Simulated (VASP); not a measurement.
Here is a VASP 6.6.1 calculation.

The input INCAR:

```
SYSTEM = Tm3BF
PREC = Accurate
ENCUT = 600
EDIFF = 1E-6
ISMEAR = 0
SIGMA = 0.1
LREAL = .FALSE.
LASPH = .TRUE.
NELM = 200
ALGO = Normal
ISIF = 2
LWAVE = .FALSE.
LCHARG = .FALSE.
GGA = PE
NBANDS = 26
GGA_COMPAT = .FALSE.
LMAXMIX = 6
```

Contents of KPOINTS:

```
Automatic mesh
0
G
  4 4 4
  0 0 0
```

Contents of POSCAR:

```
Tm3BF
1.0
    4.9075103098      0.0000000000      0.0000000000
    0.0000000000      4.9075103098      0.0000000000
    0.0000000000      0.0000000000      5.0289791280
Tm B F
3 1 1
Direct
    0.5000000000      0.0000000000      0.3874830647
    0.5000000000      0.5000000000      0.8875035252
    0.0000000000      0.5000000000      0.3874830647
    0.5000000000      0.5000000000      0.3875984769
    0.0000000000      0.0000000000      1.3875318184
```

Potentials or basis: VASP PAW PBE potentials, release 64 (Tm_3, B, F), 4f in core.

Run with:

```bash
$ cat potpaw_PBE.64/Tm_3/POTCAR potpaw_PBE.64/B/POTCAR potpaw_PBE.64/F/POTCAR > POTCAR
$ mpirun -np 1 vasp_std > vasp.out
```

Question: Estimate the band gap on the k mesh.

Answer: Zero (an odd number of electrons rules out a gap without spin polarisation).

Question: Estimate the pressure.

Answer: 0.7 GPa.

Stress tensor (GPa, compression positive):
```
0.78 0.00 0.00
0.00 0.78 0.00
0.00 0.00 0.63
```

Caveat: spin-orbit coupling is left out, which moves the levels of the heavy elements; the 4f electrons are frozen in the core, so they carry no moment and show no levels; an odd number of electrons without spin polarisation forces a metal; a magnetic or distorted state may lie lower; the run has no spin polarisation. With open d or f shells a metallic result of PBE can be an artefact of self-interaction; +U or a hybrid may open a gap.

Run time: the PBE single point behind this (5 atoms in its input) took 33 s of wall time on one MPI rank of Intel Xeon 6975P-C (Granite Rapids). The host was shared, so the time is rough.
